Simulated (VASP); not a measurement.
**TaW30 (a cell with a defect): single point with PBE**

TaW30 (a cell with a defect):

```
CELL_PARAMETERS angstrom
0.00000 6.36841 6.36841
6.36841 0.00000 6.36841
6.36841 6.36841 0.00000
ATOMIC_POSITIONS crystal
W 0.99993 0.99936 0.99990
W 0.12371 0.12325 0.12374
W 0.24917 0.24865 0.24918
W 0.99976 0.99929 0.49978
W 0.12377 0.12318 0.62858
W 0.25029 0.24976 0.75146
W 0.37707 0.37647 0.86789
W 0.99980 0.49928 0.99980
W 0.12376 0.62804 0.12372
W 0.25031 0.75096 0.25026
W 0.37702 0.86741 0.37698
W 0.99838 0.49983 0.50027
W 0.13096 0.62254 0.62305
W 0.25129 0.74811 0.74860
W 0.37083 0.87546 0.87600
W 0.49980 0.99929 0.99973
W 0.62861 0.12320 0.12379
W 0.75149 0.24976 0.25026
W 0.86792 0.37646 0.37704
W 0.50037 0.99783 0.50037
W 0.62310 0.13035 0.62303
W 0.74867 0.25071 0.74866
W 0.87602 0.37028 0.87597
W 0.50029 0.49985 0.99839
W 0.62308 0.62254 0.13092
W 0.74864 0.74811 0.25127
W 0.87604 0.87545 0.37080
W 0.62242 0.62195 0.62246
W 0.74960 0.74904 0.74958
W 0.87643 0.87588 0.87643
Ta 0.37880 0.37826 0.37880
```

```yaml
Program: VASP 6.6.1
Task: single point
Functional: PBE
Potentials_or_basis: VASP PAW PBE potentials, release 64 (W_sv, Ta_pv)
Cutoff: 400 eV
k_mesh: 1 × 1 × 1
Occupations: methfessel-paxton, width 0.1 eV
Spin: no spin polarisation
Dipole_correction: no
Further_INCAR_settings: LREAL = Auto; ALGO = Normal; EDIFF = 1e-06; NBANDS = 236
```

```json
{
  "Pressure": "-13.1 GPa",
  "Largest force": "0.021 eV/Å",
  "Band gap on the k mesh": "zero (an odd number of electrons rules out a gap without spin polarisation)"
}
```

Forces in eV/Å, atoms in the order of the input:
```
W    0.003  0.001  0.002
W    0.000  0.005  0.006
W   -0.003  0.001  0.000
W    0.000  0.003  0.008
W    0.001 -0.004  0.003
W    0.000  0.000  0.005
W   -0.006 -0.009  0.000
W   -0.003  0.007 -0.001
W   -0.003  0.003 -0.003
W   -0.001  0.006 -0.003
W   -0.008  0.002 -0.009
W    0.005  0.004 -0.004
W   -0.014  0.008  0.007
W    0.010  0.002 -0.001
W   -0.006  0.002  0.004
W    0.010  0.003  0.000
W   -0.001 -0.007 -0.001
W    0.006 -0.001 -0.001
W    0.002 -0.009 -0.007
W   -0.001  0.000  0.000
W    0.013 -0.012  0.010
W    0.001  0.003  0.000
W    0.006 -0.006  0.004
W   -0.006  0.002  0.005
W    0.007  0.008 -0.014
W    0.001  0.001  0.008
W    0.004  0.002 -0.006
W   -0.011 -0.007 -0.007
W   -0.004  0.000 -0.003
W   -0.008 -0.011 -0.007
Ta   0.006  0.003  0.005
```

Stress tensor (GPa, compression positive):
```
-13.15  -0.13  -0.13
 -0.13 -13.14  -0.13
 -0.13  -0.13 -13.14
```

Levels at points of the mesh, in eV from the Fermi level:
| k point | band 213 | band 214 | band 215 | band 216 | band 217 | band 218 | band 219 | band 220 |
| --- | --- | --- | --- | --- | --- | --- | --- | --- |
| (0.00, 0.00, 0.00) | -0.13 | -0.05 | -0.05 | -0.02 | 0.83 | 0.83 | 0.86 | 0.91 |

It took 8 min on 1 thread of Intel Xeon 8259CL (shared host), peak memory 0.48 GiB.

Caveat: the k points lie up to 0.85 Å⁻¹ apart, too coarse for converged energies and pressures of a metal; spin-orbit coupling is left out, which moves the levels of the heavy elements.
